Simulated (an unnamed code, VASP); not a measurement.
# One calculation of SiSnSeS2, two programs

```
Si Sn Se S
1.0
     4.88769    0.00000    0.00000
     0.00000    4.88769    0.00000
     0.00000    0.00000    5.40195
Si Sn Se S
1 1 1 2
Direct
  0.50000 0.50000 0.00000
  0.50000 0.50000 0.50000
  0.00000 0.00000 0.00000
  0.50000 0.00000 0.50000
  0.00000 0.50000 0.50000
```

Change from the starting cell: species swapped into the SrNbNO2 type (P4/mmm, No. 123).

Alike in both runs: functional PBE; k mesh 3 × 3 × 3; occupations gaussian, width 0.15 eV; no spin polarisation.

The unnamed code relaxed the structure, and its values are those at the end. VASP's run is a single point on that final structure, the one shown.

|  | VASP | unnamed code |
| --- | --- | --- |
| version | VASP 6.6.1 | unnamed code |
| potentials or method | VASP PAW PBE potentials, release 64 (Si, Sn_d, Se, S) | scalar-relativistic, plane waves, PAW |
| plane-wave cutoff (eV) | 500 | 420 |
| valence electrons in the cell | 36 | 46 |

The unnamed code gave:

| Quantity | Value |
| --- | --- |
| gap on the k mesh at the Fermi level (eV) | none |
| pressure (GPa) | 0.1 |

Estimate VASP's values.

gap on the k mesh at the Fermi level (eV): none; pressure (GPa): 0.0.

A gap of «none» marks a metal or a gap that the smearing closes. VASP's potentials hold 36 valence electrons a cell and the unnamed code's 46, so a difference there can come from the potentials and not from the codes.

The k mesh is coarse, so the values compare programs but aren't converged.

Run times:

|  | unnamed code | VASP |
| --- | --- | --- |
| wall time | 5.7 s | not given |
| run on | 1 thread | 1 core |
| processor | Intel Xeon 6975P-C (Granite Rapids) | Intel Xeon 8259CL |
| launch command | `dft run input.yaml --threads 1 --pin off --max-ram 2560MiB --backend cpu --events-out ev --progress --plain --runs-dir out` | `mpirun -np 1 vasp_std > vasp.out` |

Each run was timed once on a shared host, so it is rough. The unnamed code's time covers its whole relaxation, of 5 steps. The unnamed code was a development build.
